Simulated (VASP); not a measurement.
A run of VASP 6.6.1 is set up as follows.

The input INCAR:

```
  ALGO = Normal
  EDIFF = 1E-6
  ENCUT = 500
  GGA = PE
  GGA_COMPAT = False
  ISIF = 2
  ISMEAR = -1
  LASPH = True
  LCHARG = False
  LREAL = False
  LWAVE = False
  NBANDS = 16
  NELM = 120
  PREC = Accurate
  SIGMA = 0.02
```

The input KPOINTS:

```
k-points
0
Gamma
  8 8 8
```

POSCAR

```
ZnSe
1.0
    0.0000000000      2.6587577905      2.6587577905
    2.6587577905      0.0000000000      2.6587577905
    2.6587577905      2.6587577905      0.0000000000
Zn Se
1 1
Direct
    0.0000000000      0.0000000000      0.0000000000
    0.5000000000      0.5000000000      0.5000000000
```

Potentials or basis: VASP PAW PBE potentials, release 64 (Zn, Se).

Command:

```sh
$ cat potpaw_PBE.64/Zn/POTCAR potpaw_PBE.64/Se/POTCAR > POTCAR
$ mpirun -np 1 vasp_std > vasp.out
```

(1) What does it give for the band gap on the k mesh?

(2) Predict the pressure.

## Answers

(1) zero (bands 9 and 10 overlap by 1.05 eV).

(2) 2.3 GPa.

Caveat: the structure was generated, so it needn't be the stable form of ZnSe.

Timing: the PBE single point behind this (2 atoms in its input) took 13 s on one MPI rank of AMD EPYC 7R43 (Zen 3). The host was shared with other jobs, which can slow a run.
